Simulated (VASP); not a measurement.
BeS, 2 atoms in the cell. Symmetry: F-43m, No. 216, cubic system. The conventional cell has a = 4.869 Å, b = 4.869 Å, c = 4.869 Å, α = 90.00°, β = 90.00°, γ = 90.00°. Within 2.8 Å of Be (site symmetry -43m) lie 4 S at 2.11 Å. S (site symmetry -43m) has 4 Be at 2.11 Å within 2.8 Å. 

| Property | Result |
| --- | --- |
| Program | VASP 6.6.1 |
| Task | single point |
| Functional | LDA |
| Potentials or basis | VASP PAW LDA potentials, release 64 (Be, S) |
| Cutoff | 600 eV |
| k mesh | 4 × 4 × 4 |
| Occupations | gaussian, width 0.01 eV |
| Spin | no spin polarisation |
| Dipole correction | no |
| Further INCAR settings | ALGO = Normal; EDIFF = 1e-06; NBANDS = 11 |

Potentials or basis: VASP PAW LDA potentials, release 64 (Be, S).

Run with:

```sh
$ cat potpaw_LDA.64/Be/POTCAR potpaw_LDA.64/S/POTCAR > POTCAR
$ mpirun -np 1 vasp_std > vasp.out
```

Hardware: 1 thread of Intel Xeon 8259CL, on a shared host.

Problem. How long does it take, and how much memory?

Solution. Run time: 7.4 s on 1 thread of Intel Xeon 8259CL (shared host), peak memory 0.13 GiB. Counts: scf iterations 11, k points 8.
